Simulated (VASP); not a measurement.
C, 4 atoms in the cell. It takes space group R-3m (No. 166, trigonal). Conventional cell: a = 2.456 Å, b = 2.456 Å, c = 21.736 Å, α = 90.00°, β = 90.00°, γ = 120.00°. C (site symmetry 3m) has 3 C at 1.42 Å within 1.9 Å. Within 1.9 Å of C (site symmetry 3m) lie 3 C at 1.42 Å. 

- Program: VASP 6.6.1
- Task: single point
- Functional: r2SCAN
- Potentials or basis: VASP PAW PBE potentials, release 64 (C)
- Cutoff: 520 eV
- k mesh: 18 × 18 × 18
- Occupations: gaussian, width 0.01 eV
- Spin: no spin polarisation
- Dipole correction: no
- Further INCAR settings: ALGO = Normal; EDIFF = 1e-07; NBANDS = 16

Potentials or basis: VASP PAW PBE potentials, release 64 (C).

Command:

```sh
$ cat potpaw_PBE.64/C/POTCAR > POTCAR
$ cp INCAR.step1 INCAR
$ mpirun -np 1 vasp_std > vasp.out
$ cp INCAR.step2 INCAR
$ mpirun -np 1 vasp_std > vasp.out
```

Hardware: 1 thread of Intel(R) Xeon(R) 6975P-C (Granite Rapids), on a shared host.

Estimate the wall time of this run.

It took 83 min on 1 thread of Intel(R) Xeon(R) 6975P-C (Granite Rapids), on a shared host, peak memory 0.6 GiB. Counts: k points 580.
